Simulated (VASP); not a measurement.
Runs of VASP 6.6.1 on Mn. The structure is that of space group P6_3/mmc (No. 194), or close to it. The cells are those of the table. 

```csv
task,cell,k mesh,cutoff (eV),gap on the mesh (eV),pressure (GPa)
single point,"a = 2.465, b = 2.465, c = 3.974 Å, angles 90.0, 90.0, 120.0°, 2 atoms",17 × 17 × 9,520,none,(b)
single point,"a = 2.331, b = 2.331, c = 3.759 Å, angles 90.0, 90.0, 120.0°, 2 atoms",17 × 17 × 9,520,none,56.9
single point,"a = 2.366, b = 2.366, c = 3.815 Å, angles 90.0, 90.0, 120.0°, 2 atoms",17 × 17 × 9,520,none,33.3
single point,"a = 2.433, b = 2.433, c = 3.923 Å, angles 90.0, 90.0, 120.0°, 2 atoms",17 × 17 × 9,520,none,0.5
relaxation of cell and atoms,"relaxed from a = 2.552, b = 2.552, c = 4.167 Å, angles 90.0, 90.0, 120.0°, 2 atoms",14 × 14 × 8,600,none,0.0
single point,"a = 2.400, b = 2.400, c = 3.870 Å, angles 90.0, 90.0, 120.0°, 2 atoms",17 × 17 × 9,520,none,(a)
single point,"a = 2.526, b = 2.526, c = 4.074 Å, angles 90.0, 90.0, 120.0°, 2 atoms",17 × 17 × 9,520,none,-28.9
single point,"a = 2.433, b = 2.433, c = 3.923 Å, angles 90.0, 90.0, 120.0°, 2 atoms",14 × 14 × 8,520,none,0.5
single point,"a = 2.496, b = 2.496, c = 4.025 Å, angles 90.0, 90.0, 120.0°, 2 atoms",17 × 17 × 9,520,none,-21.2
```

Alike in all rows: level LDA; potentials or basis VASP PAW LDA potentials, release 64 (Mn_pv); no spin polarisation; smearing fermi-dirac 0.1 eV.

**Question.** Fill in the values left out.

**Answer.** (a) 15.4; (b) -11.6.

Caveats: the run has no spin polarisation.

A gap of «none» marks levels without a gap at the run's occupations.

Wall time of the runs with 2 atoms in the input: LDA single point (8 runs), 20 to 32 s each; LDA cell relaxation, 1.8 min. They ran on one MPI rank of AMD EPYC 9R45 (Zen 5). Launch command: `mpirun -np 1 vasp_std > vasp.out`. Each time covers all that its run computed. The hosts were shared, so the times are rough.
